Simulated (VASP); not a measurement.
A run of VASP 6.6.1:

The input INCAR:

```
SYSTEM = Ag
PREC = Accurate
ENCUT = 500
EDIFF = 1E-6
ISMEAR = 0
SIGMA = 0.1
LREAL = .FALSE.
LASPH = .TRUE.
NELM = 120
ALGO = Normal
ISIF = 2
LWAVE = .FALSE.
LCHARG = .FALSE.
GGA = PE
NBANDS = 12
GGA_COMPAT = .FALSE.
```

KPOINTS

```
Automatic mesh
0
G
  8 8 8
  0 0 0
```

The input POSCAR:

```
Ag
1.0
    0.0000000000     -2.0431000000     -2.0431000000
    2.0431000000      0.0000000000     -2.0431000000
    2.0431000000     -2.0431000000      0.0000000000
Ag
1
Direct
    0.0000000000      0.0000000000      0.0000000000
```

Potentials or basis: VASP PAW PBE potentials, release 64 (Ag).

Run with:

```sh
$ cat potpaw_PBE.64/Ag/POTCAR > POTCAR
$ mpirun -np 1 vasp_std > vasp.out
```

Hardware: 1 thread of Intel Xeon 8259CL, with other jobs on the host.

Estimate the wall time of this run.

Wall time 6.2 s on 1 thread of Intel Xeon 8259CL, with other jobs on the host, peak memory 0.14 GiB. Counts: scf iterations 11, k points 29.
